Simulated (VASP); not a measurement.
# Tm2SiO (P6/mmm) in VASP: notebook, part 2 of 2

VASP 6.6.1.

### 3 Single point, PBE

This run uses another cell than the first one, of 21.93 Å³/atom.

INCAR reads:

```
ALGO = Normal
EDIFF = 1E-6
ENCUT = 600
GGA = PE
GGA_COMPAT = F
ISIF = 2
ISMEAR = 0
LASPH = T
LCHARG = T
LELF = T
LMAXMIX = 6
LREAL = F
LVHAR = T
LWAVE = F
NBANDS = 22
NELM = 200
PREC = Accurate
SIGMA = 0.15
```

KPOINTS reads:

```
k-points
0
Gamma
  4 4 4
```

POSCAR reads:

```
Tm2SiO
1.0
    5.3510295484      0.0000000034      0.0000000000
   -2.6755147771      4.6341275236      0.0000000000
    0.0000000000      0.0000000000      3.5373262681
Tm Si O
2 1 1
Direct
    0.3333333333      0.6666666667      0.5000000000
    0.6666666667      0.3333333333      0.5000000000
    0.0000000000      0.0000000000      0.5000000000
    0.0000000000      0.0000000000      0.0000000000
```

Potentials or basis: VASP PAW PBE potentials, release 64 (Tm_3, Si, O), 4f in core.

On the command line:

```console
cat potpaw_PBE.64/Tm_3/POTCAR potpaw_PBE.64/Si/POTCAR potpaw_PBE.64/O/POTCAR > POTCAR
mpirun -np 1 vasp_std > vasp.out
```

OUTCAR:

```text
EDIFF = 1E-6
   ENCUT = 600
   GGA = PE
   ISIF = 2
   ISMEAR = 0
   LASPH = T
   LREAL = F
   NELM = 200
   PREC = Accurate

 ion  position               nearest neighbor table
   1  0.333  0.667  0.500-   3 3.09   2 3.09   2 3.09   3 3.09   3 3.09   2 3.09
   2  0.667  0.333  0.500-   3 3.09   1 3.09   1 3.09   3 3.09   3 3.09   1 3.09
   3  0.000  0.000  0.500-   4 1.77   4 1.77   1 3.09   2 3.09   1 3.09   2 3.09   2 3.09   1 3.09

   4  0.000  0.000  0.000-   3 1.77   3 1.77

  LATTYP: Found a hexagonal cell.
 ALAT       =     5.3510295484
 C/A-ratio  =     0.6610552672

  Lattice vectors:

 A1 = (   5.3510295484,   0.0000000034,   0.0000000000)
 A2 = (  -2.6755147771,   4.6341275236,   0.0000000000)
 A3 = (   0.0000000000,   0.0000000000,   3.5373262681)

Analysis of symmetry for initial positions (statically):
=====================================================================
 Subroutine PRICEL returns:
 Original cell was already a primitive cell.

 Routine SETGRP: Setting up the symmetry group for a
 hexagonal supercell.

 Subroutine GETGRP returns: Found 24 space group operations
 (whereof 24 operations were pure point group operations)
 out of a pool of 24 trial point group operations.

The static configuration has the point symmetry D_6h.

Analysis of symmetry for dynamics (positions and initial velocities):
=====================================================================
 Subroutine PRICEL returns:
 Original cell was already a primitive cell.

 Routine SETGRP: Setting up the symmetry group for a
 hexagonal supercell.

 Subroutine GETGRP returns: Found 24 space group operations
 (whereof 24 operations were pure point group operations)
 out of a pool of 24 trial point group operations.

The dynamic configuration has the point symmetry D_6h.

 Subroutine INISYM returns: Found 24 space group operations
 (whereof 24 operations are pure point group operations),
 and found     1 'primitive' translations

----------------------------------------------------------------------------------------

                                     Primitive cell

  volume of cell :      87.7163

  direct lattice vectors                    reciprocal lattice vectors
     5.351029548  0.000000003  0.000000000     0.186879925  0.107895175  0.000000000
    -2.675514777  4.634127524  0.000000000    -0.000000000  0.215790350  0.000000000
     0.000000000  0.000000000  3.537326268     0.000000000  0.000000000  0.282699396

  length of vectors
     5.351029548  5.351029548  3.537326268     0.215790350  0.215790350  0.282699396

  position of ions in fractional coordinates (direct lattice)
     0.333333333  0.666666667  0.500000000
     0.666666667  0.333333333  0.500000000
     0.000000000  0.000000000  0.500000000
     0.000000000  0.000000000  0.000000000

  ion indices of the primitive-cell ions
   primitive index   ion index
[... 22 lines left out ...]

  Shift w.r.t. Gamma in fractional coordinates (k-lattice)
     0.000000000  0.000000000  0.000000000

 Subroutine IBZKPT returns following result:
 ===========================================

 Found     12 irreducible k-points:

 Following reciprocal coordinates:
            Coordinates               Weight
  0.000000  0.000000  0.000000      1.000000
  0.250000  0.000000  0.000000      6.000000
  0.500000  0.000000  0.000000      3.000000
  0.250000  0.250000  0.000000      6.000000
  0.000000  0.000000  0.250000      2.000000
  0.250000  0.000000  0.250000     12.000000
  0.500000  0.000000  0.250000      6.000000
  0.250000  0.250000  0.250000     12.000000
  0.000000  0.000000  0.500000      1.000000
  0.250000  0.000000  0.500000      6.000000
  0.500000  0.000000  0.500000      3.000000
  0.250000  0.250000  0.500000      6.000000
   k-points           NKPTS =     12   k-points in BZ     NKDIM =     12   number of bands    NBANDS=     22
   number of dos      NEDOS =    301   number of ions     NIONS =      4
   total plane-waves  NPLWV =  64512
   dimension x,y,z NGX =    48 NGY =   48 NGZ =   28
   dimension x,y,z NGXF=    96 NGYF=   96 NGZF=   56
   ions per type =               2   1   1
   NGX,Y,Z   is equivalent  to a cutoff of  14.91, 14.91, 13.16 a.u.
   NGXF,Y,Z  is equivalent  to a cutoff of  29.83, 29.83, 26.32 a.u.
 SYSTEM =  unknown system
   PREC   = accura    normal or accurate (medium, high low for compatibility)
   ISTART =      0    job   : 0-new  1-cont  2-samecut
   ICHARG =      2    charge: 1-file 2-atom 10-const
   ISPIN  =      1    spin polarized calculation?
   LNONCOLLINEAR =      F non collinear calculations
   LSORBIT =      F    spin-orbit coupling
   LASPH  =      T    aspherical Exc in radial PAW
   ENCUT  =  600.0 eV  44.10 Ry    6.64 a.u.  10.69 10.69  7.06*2*pi/ulx,y,z
   NELM   =    200;   NELMIN=  2; NELMDL= -5     # of ELM steps
   EDIFF  = 0.1E-05   stopping-criterion for ELM
   LREAL  =      F    real-space projection
   EDIFFG = 0.1E-04   stopping-criterion for IOM
   NSW    =      0    number of steps for IOM
   IBRION =     -1    ionic relax: 0-MD 1-quasi-New 2-CG
   NFREE  =      0    steps in history (QN), initial steepest desc. (CG)
   ISIF   =      2    stress and relaxation
   ISYM   =      2    0-nonsym 1-usesym 2-fastsym
   POTIM  = 0.5000    time-step for ionic-motion
   TEBEG  =    0.0;   TEEND  =   0.0 temperature during run
   PSTRESS=    0.0 pullay stress
   NELECT =      28.0000    total number of electrons
   NUPDOWN=      -1.0000    fix difference up-down
   EMIN   =  10.00;   EMAX   =-10.00  energy-range for DOS
   EFERMI =   0.00;   METHOD = LEGACY
   ISMEAR =     0;   SIGMA  =   0.15  broadening in eV -4-tet -1-fermi 0-gaus
   EFERMI_NEDOS =   21; number of points for ismear=-14 and -15
   IALGO  =     38    algorithm
   IMIX   =      4    mixing-type and parameters
     AMIX     =   0.40;   BMIX     =  1.00
     AMIX_MAG =   1.60;   BMIX_MAG =  1.00
  volume/ion in A,a.u.               =      21.93       147.98
  Fermi-wavevector in a.u.,A,eV,Ry     =   1.118838  2.114298 17.031764  1.251799
  Thomas-Fermi vector in A             =   2.255473
   LORBIT       =      0    0 simple, 1 ext, 2 COOP (PROOUT), +10 PAW based schemes
   GGA     = PE    functional components
   LHFCALC =     F    Hartree Fock is set to
   AEXX    =    0.0000 exact exchange contribution
   IVDW    =     0    specifies the selected vdW correction
   LEPSILON=     F    determine dielectric tensor
   LRPA    =     F    only Hartree local field effects (RPA)
 non-spin polarized calculation
 Gauss-broadening in eV      SIGMA  =   0.15
  energy-cutoff  :      600.00
  volume of cell :       87.72
 maximum number of plane-waves:      2966
 NGX is ok and might be reduce to    48

 number of electron      27.9999999 magnetization

 Free energy of the ion-electron system (eV)
  ---------------------------------------------------
  ext. energy  EPLUGINS =         0.00000000
  ---------------------------------------------------
  free energy    TOTEN  =       -19.84753313 eV

  energy without entropy =      -19.78643122  energy(sigma->0) =      -19.81698218

 E-fermi :   3.7671     XC(G=0):  -9.8584

 val. band max:        3.7616813018   @ k =   0.2500   0.0000   0.2500
 cond. band min:       3.8332920951   @ k =   0.5000   0.0000   0.5000
 fundamental gap:      0.0716107933
 Fermi energy:         3.7671181596

 k-point     1 :       0.0000    0.0000    0.0000
  band No.  band energies     occupation
      1     -22.1560      2.00000
      2     -22.1560      2.00000
      3     -21.8195      2.00000
      4     -21.6832      2.00000
      5     -21.5733      2.00000
      6     -21.5733      2.00000
[... 289 lines left out ...]
     21       7.9750      0.00000
     22       8.9896      0.00000

------------------------ aborting loop because EDIFF is reached ----------------------------------------

  FORCE on cell =-STRESS in cart. coord.  units (eV):
  Direction    XX          YY          ZZ          XY          YZ          ZX
  --------------------------------------------------------------------------------------
  -------------------------------------------------------------------------------------
  Total        0.3694162      0.3694162      0.0242771      0.0000000      0.0000000      0.0000000
  in kB        6.7475501      6.7475501      0.4434318      0.0000000      0.0000000      0.0000000
  external PRESSURE =       4.6461773 kB  Pullay stress =       0.0000000 kB

 VOLUME and BASIS-vectors are now :
 -----------------------------------------------------------------------------
  energy-cutoff  :      600.00
  volume of cell :       87.72
      direct lattice vectors                 reciprocal lattice vectors
     5.351029548  0.000000003  0.000000000     0.186879925  0.107895175  0.000000000
    -2.675514777  4.634127524  0.000000000    -0.000000000  0.215790350  0.000000000
     0.000000000  0.000000000  3.537326268     0.000000000  0.000000000  0.282699396

 POSITION                                       TOTAL-FORCE (eV/Angst)
 -----------------------------------------------------------------------------------
     -0.00000      3.08942      1.76866         0.000000     -0.000000     -0.000000
      2.67551      1.54471      1.76866        -0.000000      0.000000      0.000000
      0.00000      0.00000      1.76866         0.000000      0.000000      0.000000
      0.00000      0.00000      0.00000         0.000000      0.000000      0.000000
 -----------------------------------------------------------------------------------
    total drift:                               -0.000000      0.000000     -0.000000

  FREE ENERGIE OF THE ION-ELECTRON SYSTEM (eV)
  ---------------------------------------------------
  free  energy   TOTEN  =       -19.8475331330 eV

  energy  without entropy=      -19.7864312193  energy(sigma->0) =      -19.81698218
```

OSZICAR:

```text
N       E                     dE             d eps       ncg     rms          rms(c)
DAV:   1     0.194043468992E+03    0.19404E+03   -0.12440E+04   528   0.132E+03
DAV:   2     0.137123331175E+02   -0.18033E+03   -0.17348E+03   544   0.409E+02
DAV:   3    -0.196988614466E+02   -0.33411E+02   -0.31196E+02   944   0.957E+01
DAV:   4    -0.220520200777E+02   -0.23532E+01   -0.23251E+01   840   0.228E+01
DAV:   5    -0.220707035304E+02   -0.18683E-01   -0.18652E-01   774   0.244E+00    0.209E+01
DAV:   6    -0.205251170203E+02    0.15456E+01   -0.27265E+01   708   0.201E+01    0.148E+01
DAV:   7    -0.198856802437E+02    0.63944E+00   -0.74238E+00   872   0.108E+01    0.894E+00
DAV:   8    -0.198563296139E+02    0.29351E-01   -0.82485E-01   782   0.405E+00    0.873E-01
DAV:   9    -0.198475166326E+02    0.88130E-02   -0.86039E-02   770   0.133E+00    0.665E-01
DAV:  10    -0.198475702230E+02   -0.53590E-04   -0.66613E-03   754   0.393E-01    0.363E-01
DAV:  11    -0.198475598609E+02    0.10362E-04   -0.93468E-04   748   0.129E-01    0.430E-02
DAV:  12    -0.198475354778E+02    0.24383E-04   -0.80494E-05   780   0.425E-02    0.183E-02
DAV:  13    -0.198475330673E+02    0.24105E-05   -0.14594E-05   718   0.169E-02    0.982E-03
DAV:  14    -0.198475331330E+02   -0.65719E-07   -0.32855E-06   482   0.908E-03
   1 F= -.19847533E+02 E0= -.19816982E+02  d E =-.611019E-01
```

Wall time 37 s (1 thread of AMD EPYC 7R43 (Zen 3), shared host); peak memory 0.22 GiB.

Results:

| Property | Result |
| --- | --- |
| Free energy | -19.8475 eV |
| Pressure | 0.5 GPa |
| Band gap on the k mesh | zero (bands 14 and 15 overlap by 0.60 eV) |

Levels at points of the mesh, in eV from the Fermi level:
| k point | band 11 | band 12 | band 13 | band 14 | band 15 | band 16 | band 17 | band 18 |
| --- | --- | --- | --- | --- | --- | --- | --- | --- |
| (0.00, 0.00, 0.00) | -5.25 | -1.80 | 0.39 | 0.39 | 0.45 | 1.12 | 1.12 | 2.29 |
| (0.50, 0.00, 0.00) | -4.51 | -1.81 | -1.54 | -0.04 | 0.24 | 0.59 | 1.79 | 2.41 |
| (0.00, 0.00, 0.50) | -2.46 | -1.57 | -1.57 | -0.21 | -0.21 | 0.29 | 2.21 | 2.21 |
| (0.50, 0.00, 0.50) | -2.64 | -1.05 | -0.79 | -0.56 | 0.07 | 0.08 | 1.02 | 1.98 |

Caveat: the k points lie up to 0.44 Å⁻¹ apart, too coarse for converged energies and pressures of a metal; spin-orbit coupling is left out, which moves the levels of the heavy elements; the 4f electrons are frozen in the core, so they carry no moment and show no levels; the run has no spin polarisation. Spin polarisation is off, so any magnetic state and its effect on volume and gap are missing.

The gap in the log of VASP goes by the Fermi energy; the results here count the filled bands.